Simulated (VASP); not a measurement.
Write the native input for VASP 6.6.1 that does the following.

- Task: relaxation of the atoms
- Functional: LDA
- Potentials or basis: VASP PAW LDA potentials, release 64 (Ti_sv, B)
- Cutoff: 520 eV
- k mesh: 6 × 6 × 1
- Occupations: gaussian, width 0.1 eV
- Spin: no spin polarisation
- Dipole correction: yes
- Atoms held fixed (from 0): [0, 1, 2, 3, 4, 5, 6, 7, 8, 9, 10, 11]
- Further INCAR settings: ALGO = Normal; EDIFF = 1e-07; IBRION = 2; EDIFFG = -0.025; NSW = 36
- Atoms held along some axes (from 0): atom 12 along a and b

The structure of Ti12B lies in POSCAR:

```
Ti12B
1.0
    5.6584013780      0.0000000000      0.0000000000
   -2.8292006890      4.9003193382      0.0000000000
    0.0000000000      0.0000000000     19.8826493670
Ti B
12 1
Selective dynamics
Direct
    0.3333333333      0.1666666667      0.2011804326  F F F
    0.3333333333      0.6666666667      0.2011804326  F F F
    0.8333333333      0.1666666667      0.2011804326  F F F
    0.8333333333      0.6666666667      0.2011804326  F F F
    0.1666666667      0.3333333333      0.3113966117  F F F
    0.1666666667      0.8333333333      0.3113966117  F F F
    0.6666666667      0.3333333333      0.3113966117  F F F
    0.6666666667      0.8333333333      0.3113966117  F F F
    0.0000000000      0.0000000000      0.4216062564  F F F
    0.0000000000      0.5000000000      0.4216062564  F F F
    0.5000000000      0.0000000000      0.4216062564  F F F
    0.5000000000      0.5000000000      0.4216062564  F F F
    0.0000000000      0.0000000000      0.5443263203  F F T
```

The input as run:

INCAR

```
SYSTEM = Ti12B
PREC = Accurate
ENCUT = 520
EDIFF = 1E-7
ISMEAR = 0
SIGMA = 0.1
LREAL = .False.
LASPH = .True.
NELM = 60
ALGO = Normal
ISIF = 2
LWAVE = .False.
LCHARG = .False.
LDIPOL = .True.
IDIPOL = 3
DIPOL = 0.5 0.5 0.329
IBRION = 2
NSW = 36
EDIFFG = -0.025
KPAR = 4
```

KPOINTS

```
Automatic mesh
0
Gamma
  6 6 1
  0 0 0
```

Potentials or basis: VASP PAW LDA potentials, release 64 (Ti_sv, B).

Run with:

```sh
$ cat potpaw_LDA.64/Ti_sv/POTCAR potpaw_LDA.64/B/POTCAR > POTCAR
$ mpirun -np 4 vasp_std > vasp.out
```

Results of the run:

```yaml
Energy_gained_by_relaxing: 71.3 meV/atom
Ionic_steps: 18
Band_gap_on_the_k_mesh: zero (an odd number of electrons rules out a gap without spin polarisation)
```

Wall time 27 min on 4 MPI ranks on Intel(R) Xeon(R) 6975P-C (Granite Rapids) (shared host), peak memory 0.62 GiB a rank.
